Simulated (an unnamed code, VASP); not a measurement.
**NaTlS2 in VASP and in the unnamed code**

```xyz
4
Lattice="2.1096 1.2180 7.8106 -2.1096 1.2180 7.8106 0.0000 -2.4360 7.8106" Properties=species:S:1:pos:R:3 pbc="T T T"
Na    2.1096    1.2180    7.9327
Tl    0.0000    0.0000   11.4328
S     0.0000    0.0000    9.0278
S     0.0000    0.0000   20.4226
```

Change from the starting cell: uniaxial_z strain +6.0%.

Alike in both runs: task single point; functional PBE; k mesh 8 × 8 × 8; occupations fermi-dirac, width 0.02 eV; no spin polarisation.

```csv
,VASP,unnamed code
version,VASP 6.6.1,unnamed code
potentials or method,"VASP PAW PBE potentials, release 64 (Na_pv, Tl_d, S)","plane waves, PAW"
plane-wave cutoff (eV),520,420
valence electrons in the cell,32,34
```

The unnamed code gave:

```
pressure (GPa)                                                : 0.0
traceless stress, the component that is largest in VASP (GPa) : -0.79
rms of the force components (eV/Å)                            : 0.078
```

**Question.** Estimate VASP's values.

**Answer.** Pressure (GPa): -0.1; traceless stress, the component that is largest in VASP (GPa): -0.84; rms of the force components (eV/Å): 0.068.

Atom by atom the forces differ by 0.013 eV/Å (rms over components). With one functional, cell and mesh, what is left measures potentials, basis and numerics. VASP's potentials hold 32 valence electrons a cell and the unnamed code's 34, so a difference there can come from the potentials and not from the codes.

Spin-orbit coupling is off throughout.

How long it took:

- unnamed code: 8.8 s of wall time on 4 threads (processor not recorded), started by `dft run input.yaml --threads 4 --pin off --max-ram 3686MiB --backend cpu --events-out ev --progress --plain --runs-dir out`.

Each time is that of a single run on a shared host, so it is rough. A time includes anything else that the run computed. The unnamed code was a development build.
